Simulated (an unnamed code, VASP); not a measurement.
One calculation of Li2O, two programs

The input POSCAR:

```
Li2O
1.0
    0.0000000000      2.2371664600      2.2371664600
    2.2371664600      0.0000000000      2.2371664600
    2.2371664600      2.2371664600      0.0000000000
Li O
2 1
Direct
    0.2500000000      0.2500000000      0.2500000000
    0.7500000000      0.7500000000      0.7500000000
    0.0000000000      0.0000000000      0.0000000000
```

File INCAR.step1:

```
  PREC = Accurate
  ENCUT = 830
  ISMEAR = 0
  SIGMA = 0.02
  LREAL = F
  LASPH = T
  NELM = 120
  NBANDS = 13
  GGA = PE
  ALGO = Normal
  EDIFF = 1E-5
  LWAVE = T
  LCHARG = F
  GGA_COMPAT = F
```

INCAR.step2

```
  PREC = Accurate
  ENCUT = 830
  EDIFF = 1E-6
  ISMEAR = 0
  SIGMA = 0.02
  LREAL = F
  LASPH = T
  NELM = 120
  ALGO = Normal
  ISIF = 2
  LWAVE = F
  LCHARG = T
  METAGGA = R2SCAN
  LMIXTAU = T
  LELF = T
  LVHAR = T
  NBANDS = 13
  ISTART = 1
  GGA_COMPAT = F
```

File KPOINTS:

```
Automatic mesh
0
Gamma
  8 8 8
```

Input for the unnamed code:

```yaml
crystal:
  lattice:
    - [0.0, 2.23716646, 2.23716646]
    - [2.23716646, 0.0, 2.23716646]
    - [2.23716646, 2.23716646, 0.0]
  atoms:
    - { symbol: Li, position: [0.25, 0.25, 0.25] }
    - { symbol: Li, position: [0.75, 0.75, 0.75] }
    - { symbol: O, position: [0.0, 0.0, 0.0] }
basis:
  ecutwfc: 500
kpoints:
  mp_grid: { grid: [8, 8, 8] }
hamiltonian:
  xc: r2scan
scf:
  occupations: { method: gaussian, width: 0.02 }
output:
  forces: true
  stress: true
  eigenvalues: true
```

Alike in both runs: task single point; functional r2SCAN; k mesh 8 × 8 × 8; occupations gaussian, width 0.02 eV; no spin polarisation.

|  | VASP | unnamed code |
| --- | --- | --- |
| version | VASP 6.6.1 | unnamed code |
| potentials or method | VASP PAW PBE potentials, release 64 (Li_sv, O), cutoff 830 eV | scalar-relativistic, plane waves, PAW |
| valence electrons in the cell | 12 | 12 |

The unnamed code gave:

```
gap on the k mesh at the Fermi level (eV) : 5.91
least direct gap on the mesh (eV)         : 6.74
pressure (GPa)                            : 6.5
```

Q: Which values does VASP return?

A: gap on the k mesh at the Fermi level (eV): 5.86; least direct gap on the mesh (eV): 6.93; pressure (GPa): 7.3.

VASP's potentials were made for PBE, not for r2SCAN. The functional is the same, so the differences come from potentials, cutoffs and numerics.
